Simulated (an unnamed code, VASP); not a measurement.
Mg: VASP beside the unnamed code

```
Mg
1.0
     0.00000    2.16483    2.16483
     2.16483    0.00000    2.16483
     2.16483    2.16483    0.00000
Mg
1
Cartesian
  0.0000 0.0000 0.0000
```

Alike in both runs: task single point; functional r2SCAN; k mesh 16 × 16 × 16; occupations gaussian, width 0.1 eV; no spin polarisation.

```csv
,VASP,unnamed code
version,VASP 6.6.1,unnamed code
potentials or method,"VASP PAW PBE potentials, release 64 (Mg)","scalar-relativistic, plane waves, PAW"
plane-wave cutoff (eV),660,500
valence electrons in the cell,2,10
```

```tsv
	VASP	unnamed code	unnamed code less VASP
gap on the k mesh at the Fermi level (eV)	none	none	-
pressure (GPa)	5.2	5.4	+0.29
```

VASP's potentials were made for PBE, not for r2SCAN. A gap of «none» marks a metal or a gap that the smearing closes. VASP's potentials hold 2 valence electrons a cell and the unnamed code's 10, so a difference there can come from the potentials and not from the codes.

How long it took:

- unnamed code: 11 s of wall time on 1 thread (processor not recorded), started by `dft run input.yaml --threads 1 --pin off --max-ram 1331MiB --backend cpu --events-out ev --progress --plain --runs-dir out`.

Each run was timed once on a host shared with other jobs, which can slow it. A time includes anything else that the run computed. The unnamed code was a development build.
